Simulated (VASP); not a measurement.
**SnO2: single point with PBE+D3(BJ)**

The system is SnO2.

```
Sn O
1.0
     1.61863   -2.80354    0.00000
     1.61863    0.93451    4.29183
    -4.85588   -2.80354    0.00000
Sn O
2 4
Cartesian
  1.6458 -0.9816 2.1459
  -1.6458 -0.8874 2.1459
  -1.6315 -2.7812 3.1365
  1.6315 -2.8259 3.1365
  -0.0129 -1.8467 1.1554
  -1.6057 -4.6949 1.1554
```

This cell differs from its parent crystal: atoms displaced along a vibrational mode.

```json
{
 "Program": "VASP 6.6.1",
 "Task": "single point",
 "Functional": "PBE",
 "Dispersion": "D3(BJ)",
 "Potentials or basis": "VASP PAW PBE potentials, release 64 (Sn_d, O)",
 "Cutoff": "520 eV",
 "k mesh": "8 × 6 × 6",
 "Occupations": "gaussian, width 0.05 eV",
 "Spin": "no spin polarisation"
}
```

```yaml
Pressure: 0.8 GPa
Largest_force: 0.630 eV/Å
Band_gap_on_the_k_mesh: 1.54 eV
Dispersion_energy_per_atom: -0.201 eV
```

Forces in eV/Å, atoms in the order of the input:
```
Sn  -0.315  0.545  0.000
Sn   0.315 -0.545  0.000
O    0.000 -0.036  0.067
O   -0.031  0.018  0.067
O    0.031 -0.018 -0.067
O    0.000  0.036 -0.067
```

Stress tensor (GPa, compression positive):
```
 1.04  0.07 -0.12
 0.07  0.97 -0.07
-0.12 -0.07  0.34
```

Levels at points of the mesh, in eV from the valence-band top:
```tsv
k point	band 22	band 23	band 24	band 25	band 26	band 27	band 28	band 29	band 30	band 31
(0.00, 0.00, 0.00)	-1.25	-1.12	-0.58	-0.06	0.00	1.54	4.77	5.43	6.69	10.56
(0.50, 0.00, 0.00)	-2.48	-1.33	-1.18	-0.20	-0.15	5.46	5.60	8.71	8.82	9.16
(0.00, 0.50, 0.00)	-1.69	-1.10	-1.10	-1.06	-0.96	3.46	5.28	5.73	7.82	9.83
(0.50, 0.50, 0.00)	-2.17	-0.56	-0.50	-0.44	-0.38	5.49	5.57	8.60	8.63	9.34
(0.00, 0.00, 0.50)	-1.70	-0.79	-0.79	-0.08	-0.08	4.05	4.05	6.62	6.62	9.19
(0.50, 0.00, 0.50)	-1.91	-1.07	-1.07	-0.96	-0.96	5.28	5.28	7.82	7.82	9.83
(0.00, 0.50, 0.50)	-1.85	-0.90	-0.90	-0.59	-0.59	4.46	4.46	7.36	7.36	9.31
(0.50, 0.50, 0.50)	-1.12	-0.58	-0.58	-0.06	-0.06	4.77	4.77	6.69	6.69	10.79
```

It took 7 min on 1 thread of Intel Xeon 8259CL, on a shared host, peak memory 0.34 GiB.

Caveat: the cell differs from its parent crystal (atoms displaced along a vibrational mode); spin-orbit coupling is left out, which moves the levels of the heavy elements.
